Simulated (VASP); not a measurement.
# GaSbAs2: relaxation of shape and atoms at fixed volume with PBE

Crystal: GaSbAs2.

```xyz
4
Lattice="4.2163 0.0000 0.0000 0.0000 4.2163 0.0000 0.0000 0.0000 6.6442" Properties=species:S:1:pos:R:3 pbc="T T T"
Ga    2.1082    2.1082    0.0000
Sb    0.0000    0.0000    3.3221
As    2.1082    0.0000    5.2249
As    0.0000    2.1082    1.4193
```

```json
{"Program": "VASP 6.6.1", "Task": "relaxation of shape and atoms at fixed volume", "Functional": "PBE", "Potentials or basis": "VASP PAW PBE potentials, release 64 (Ga_d, Sb, As)", "Cutoff": "600 eV", "k mesh": "10 × 10 × 6", "Occupations": "fermi-dirac, width 0.15 eV", "Spin": "no spin polarisation", "Dipole correction": "no", "Further INCAR settings": "ALGO = Normal; EDIFF = 1e-07; IBRION = 2; EDIFFG = -0.001; NSW = 80; ISIF = 4"}
```

The energy gained by relaxing is 0.2 meV/atom. The ionic steps are 7 and the pressure after relaxing is -0.7 GPa. The band gap on the k mesh is zero (bands 14 and 15 overlap by 1.35 eV).

Step by step:
| step | energy change (eV) | largest force (eV/Å) | pressure (GPa) | volume (Å³) |
| --- | --- | --- | --- | --- |
| 1 | 0.0000 | 0.0345 | -0.80 | 118.12 |
| 2 | -0.0004 | 0.0198 | -0.76 | 118.12 |
| 3 | -0.0008 | 0.0145 | -0.68 | 118.12 |
| 4 | -0.0008 | 0.0163 | -0.68 | 118.12 |
| 5 | -0.0009 | 0.0096 | -0.67 | 118.12 |
| 6 | -0.0009 | 0.0025 | -0.67 | 118.12 |
| 7 | -0.0009 | 0.0003 | -0.67 | 118.12 |

Final structure:
```
CELL_PARAMETERS angstrom
4.23202 0.00000 0.00000
0.00000 4.23202 0.00000
0.00000 0.00000 6.59508
ATOMIC_POSITIONS crystal
Ga 0.50000 0.50000 0.00000
Sb 0.00000 0.00000 0.50000
As 0.50000 0.00000 0.78589
As 0.00000 0.50000 0.21411
```

Levels at points of the mesh, in eV from the Fermi level:
```tsv
k point	band 12	band 13	band 14	band 15	band 16	band 17
(0.00, 0.00, 0.00)	-2.14	-1.14	-1.14	0.69	0.73	1.15
(0.50, 0.00, 0.00)	-2.11	-1.90	0.09	1.12	1.83	2.02
(0.50, 0.50, 0.00)	-3.69	-3.13	-1.21	-0.30	-0.30	1.10
(0.00, 0.00, 0.50)	-2.36	-2.36	0.04	0.27	1.10	1.67
(0.50, 0.00, 0.50)	-2.07	-1.98	-1.88	-0.91	1.74	2.38
(0.50, 0.50, 0.50)	-4.02	-3.45	0.44	1.27	1.27	2.53
```

Run time: 4.4 min on 1 thread of Intel(R) Xeon(R) 6975P-C (Granite Rapids), on a shared host, peak memory 0.46 GiB.

Caveat: spin-orbit coupling is left out, which moves the levels of the heavy elements.
